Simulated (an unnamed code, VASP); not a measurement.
## ZnS in VASP and in the unnamed code

The input INCAR:

```
SYSTEM = ZnS
PREC = Accurate
ENCUT = 520
EDIFF = 1E-6
ISMEAR = 0
SIGMA = 0.01
LREAL = .False.
LASPH = .True.
NELM = 100
ALGO = Normal
ISIF = 2
LWAVE = .False.
LCHARG = .False.
GGA = CA
NBANDS = 26
```

File KPOINTS:

```
regular mesh
0
Gamma
  9 9 6
  0 0 0
```

Contents of POSCAR:

```
ZnS
1.0
    3.7822379936      0.0000000000      0.0000000000
   -1.8911189968      3.2755141856      0.0000000000
    0.0000000000      0.0000000000      6.2081825480
Zn S
2 2
Direct
    0.3333333333      0.6666666667     -0.0184436468
    0.6666666667      0.3333333333      0.4815563532
    0.3333333333      0.6666666667      0.3934436468
    0.6666666667      0.3333333333      0.8934436468
```

Input for the unnamed code:

```yaml
crystal:
  lattice:
    - [3.7822379936, 0.0, 0.0]
    - [-1.8911189968, 3.2755141856, 0.0]
    - [0.0, 0.0, 6.208182548]
  atoms:
    - { symbol: Zn, position: [0.3333333333, 0.6666666667, -0.0184436468] }
    - { symbol: Zn, position: [0.6666666667, 0.3333333333, 0.4815563532] }
    - { symbol: S, position: [0.3333333333, 0.6666666667, 0.3934436468] }
    - { symbol: S, position: [0.6666666667, 0.3333333333, 0.8934436468] }
basis:
  ecutwfc: 420
  xc_grid: 2
kpoints:
  mp_grid: { grid: [9, 9, 6] }
hamiltonian:
  xc: lda
  pseudopotentials: { kind: paw, paw: { folder: soft_1 } }
scf:
  occupations: { method: fixed }
output:
  forces: true
  stress: true
  eigenvalues: true
  polarization: {}
```

Change from the starting cell: polar distortion scaled by 0.70.

Alike in both runs: task single point; functional LDA; k mesh 9 × 9 × 6; no spin polarisation.

```csv
,VASP,unnamed code
version,VASP 6.6.1,unnamed code
potentials or method,"VASP PAW LDA potentials, release 64 (Zn, S), cutoff 520 eV","scalar-relativistic, plane waves, PAW"
occupations,"gaussian, width 0.01 eV",fixed
valence electrons in the cell,36,36
```

VASP gave:

- gap on the k mesh at the Fermi level (eV): 2.15
- least direct gap on the mesh (eV): 2.15
- pressure (GPa): -0.9
- traceless stress, the component that is largest in VASP (GPa): -3.75
- rms of the force components (eV/Å): 0.447

Problem. Which values does the unnamed code return?

Solution. gap on the k mesh at the Fermi level (eV): 2.12; least direct gap on the mesh (eV): 2.12; pressure (GPa): -1.1; traceless stress, the component that is largest in VASP (GPa): -3.65; rms of the force components (eV/Å): 0.441.

LDA's correlation is that of Perdew and Zunger in VASP and of Perdew and Wang (1992) in the unnamed code. Atom by atom the forces differ by 0.006 eV/Å (rms over components).

How long it took:

- unnamed code: 18 s of wall time on 4 threads of an AMD EPYC (Zen 3), started by `dft run input.yaml --threads 4 --pin off --max-ram 10240MiB --backend cpu --events-out ev --progress --plain --runs-dir out`.

Each run was timed once on a shared host, so it is rough. A time includes anything else that the run computed. The unnamed code was a development build. These times show the scale of the cost.
